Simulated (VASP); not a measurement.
A run of VASP 6.6.1:

The input INCAR:

```
SYSTEM = PbO2
ALGO = Normal ; DIPOL = 0.5 0.5 0.313
EDIFF = 1E-6 ; ENCUT = 520
IDIPOL = 3 ; ISIF = 2
ISMEAR = -1 ; LASPH = .True.
LCHARG = .False. ; LDIPOL = .True.
LREAL = .False. ; LWAVE = .False.
NBANDS = 20 ; NELM = 100
PREC = Accurate ; SIGMA = 0.02
```

File KPOINTS:

```
k-points
0
Gamma
  12 12 1
  0 0 0
```

Contents of POSCAR:

```
PbO2
1.0
    3.3423034599      0.0000000000      0.0000000000
   -1.6711517299      2.8945197034      0.0000000000
    0.0000000000      0.0000000000     28.7887581544
Pb O
1 2
Direct
    0.0000000000      0.0000000000      0.3126220295
    0.3333333333      0.6666666667      0.3486340209
    0.6666666667      0.3333333333      0.2766100381
```

Potentials or basis: VASP PAW LDA potentials, release 64 (Pb_d, O).

The run is started by

```sh
$ cat potpaw_LDA.64/Pb_d/POTCAR potpaw_LDA.64/O/POTCAR > POTCAR
$ mpirun -np 1 vasp_std > vasp.out
```

Hardware: 1 thread of Intel Xeon 8259CL, with other jobs on the host.

Problem. Estimate the wall time of this run.

Solution. Wall time 5.9 min on 1 thread of Intel Xeon 8259CL, on a shared host, peak memory 0.36 GiB. Counts: scf iterations 19, k points 19.
